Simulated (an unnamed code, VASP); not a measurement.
# Two plane-wave programs on Si

Contents of POSCAR:

```
Si
1.0
   -2.4102541710      2.4102541710      1.3510604995
    2.4102541710     -2.4102541710      1.3510604995
    2.4102541710      2.4102541710     -1.3510604995
Si
2
Direct
    0.2500000000      0.7500000000      0.5000000000
    0.5000000000      0.5000000000      0.0000000000
```

Contents of INCAR.step1:

```
SYSTEM = Si
  ALGO = Normal
  EDIFF = 1E-4
  ENCUT = 520
  GGA = PE
  ISMEAR = -1
  LASPH = .True.
  LCHARG = .False.
  LREAL = .False.
  LWAVE = .True.
  NBANDS = 11
  NELM = 60
  PREC = Accurate
  SIGMA = 0.08
```

Contents of INCAR.step2:

```
SYSTEM = Si
  ALGO = Normal
  EDIFF = 1E-8
  ENCUT = 520
  ISIF = 2
  ISMEAR = -1
  ISTART = 1
  LASPH = .True.
  LCHARG = .False.
  LEFG = .True.
  LMIXTAU = .True.
  LREAL = .False.
  LWAVE = .False.
  METAGGA = R2SCAN
  NBANDS = 11
  NELM = 60
  PREC = Accurate
  SIGMA = 0.08
```

KPOINTS

```
k-points
0
Gamma
  16 16 16
  0 0 0
```

Input for the unnamed code:

```yaml
crystal:
  lattice:
    - [-2.410254171, 2.410254171, 1.3510604995]
    - [2.410254171, -2.410254171, 1.3510604995]
    - [2.410254171, 2.410254171, -1.3510604995]
  atoms:
    - { symbol: Si, position: [0.25, 0.75, 0.5] }
    - { symbol: Si, position: [0.5, 0.5, 0.0] }
kpoints:
  mp_grid: { grid: [16, 16, 16] }
scf:
  occupations: { method: fermi_dirac, width: 0.08 }
hamiltonian:
  xc: r2scan
  pseudopotentials: { kind: paw }
output:
  forces: true
  stress: true
  eigenvalues: true
  efg: { contact_densities: true }
```

Change from the starting cell: volume scaled by 1.05, PAW files.

Alike in both runs: task electric field gradients; functional r2SCAN; k mesh 16 × 16 × 16; occupations fermi-dirac, width 0.08 eV; no spin polarisation.

|  | VASP | unnamed code |
| --- | --- | --- |
| version | VASP 6.6.1 | unnamed code |
| potentials or method | VASP PAW PBE potentials, release 64 (Si) | PAW with the unnamed code's default frozen-core files, scalar-relativistic |
| plane-wave cutoff (eV) | 520 | 500 |
| valence electrons in the cell | 8 | 8 |

The unnamed code gave:

- pressure (GPa): -2.8
- traceless stress, the component that is largest in VASP (GPa): 0.16
- size of Vzz on the site where it differs most (V/Å²): 19.3

Task: Which values does VASP return?

Result: Pressure (GPa): -2.9; traceless stress, the component that is largest in VASP (GPa): 0.24; size of Vzz on the site where it differs most (V/Å²): 19.4.

VASP's potentials were made for PBE, not for r2SCAN.

Cost of the runs:

- unnamed code: 13 s of wall time on 1 thread of an Intel Xeon Platinum 8259CL (Skylake/Cascade Lake), started by `dft run input.yaml --threads 1 --pin off --max-ram 2048MiB --backend cpu --events-out ev --progress --plain --runs-dir out`.

Each run was timed once on a host shared with other jobs, which can slow it. A time includes anything else that the run computed. The unnamed code was a development build. These times show the scale of the cost.
